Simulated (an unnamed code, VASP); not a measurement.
One calculation of InAs, two programs

Contents of INCAR:

```
SYSTEM = InAs
  PREC = Accurate
  ENCUT = 500
  EDIFF = 1E-6
  ISMEAR = 1
  SIGMA = 0.2
  LREAL = .False.
  LASPH = .True.
  NELM = 120
  ALGO = Normal
  ISIF = 2
  LWAVE = .False.
  LCHARG = .False.
  GGA = PE
  NBANDS = 16
  GGA_COMPAT = .False.
```

File KPOINTS:

```
regular mesh
0
Gamma
  16 16 16
  0 0 0
```

File POSCAR:

```
InAs
1.0
   -0.1445753498      2.9534678592      2.9534678592
    2.9534678592     -0.1445753498      2.9534678592
    2.9534678592      2.9534678592     -0.1445753498
In As
1 1
Direct
    0.0000000000      0.0000000000      0.0000000000
    0.7500000000      0.7500000000      0.7500000000
```

Input for the unnamed code:

```yaml
crystal:
  lattice:
    - [-0.1445753498, 2.9534678592, 2.9534678592]
    - [2.9534678592, -0.1445753498, 2.9534678592]
    - [2.9534678592, 2.9534678592, -0.1445753498]
  atoms:
    - { symbol: In, position: [0.0, 0.0, 0.0] }
    - { symbol: As, position: [0.75, 0.75, 0.75] }
basis:
  ecutwfc: 420
kpoints:
  mp_grid: { grid: [16, 16, 16] }
hamiltonian:
  xc: pbe
scf:
  occupations: { method: methfessel_paxton, width: 0.2 }
output:
  forces: true
  stress: true
  eigenvalues: true
```

Alike in both runs: task single point; functional PBE; k mesh 16 × 16 × 16; occupations methfessel-paxton of order 1, width 0.2 eV; no spin polarisation.

```csv
,VASP,unnamed code
version,VASP 6.6.1,unnamed code
potentials or method,"VASP PAW PBE potentials, release 64 (In_d, As), cutoff 500 eV","scalar-relativistic, plane waves, PAW"
valence electrons in the cell,18,28
```

|  | VASP | unnamed code | unnamed code less VASP |
| --- | --- | --- | --- |
| gap on the k mesh at the Fermi level (eV) | 0.13 | 0.13 | +0.002 |
| least direct gap on the mesh (eV) | 0.19 | 0.19 | +0.001 |
| pressure (GPa) | 4.5 | 4.4 | -0.07 |
| traceless stress, the component that is largest in VASP (GPa) | 3.46 | 3.45 | -0.009 |
| rms of the force components (eV/Å) | 0.544 | 0.542 | -0.0018 |

Atom by atom the forces differ by 0.002 eV/Å (rms over components). With one functional, cell and mesh, what is left measures potentials, basis and numerics. VASP's potentials hold 18 valence electrons a cell and the unnamed code's 28, so a difference there can come from the potentials and not from the codes.

Cost of the runs:

- unnamed code: 65 s of wall time on 1 thread of an AMD EPYC (Zen 3), started by `dft run input.yaml --threads 1 --pin off --max-ram 2560MiB --backend cpu --events-out ev --progress --plain --runs-dir out`.

Each time is that of a single run on a host shared with other jobs, which can slow it. A time includes anything else that the run computed. The unnamed code was a development build.
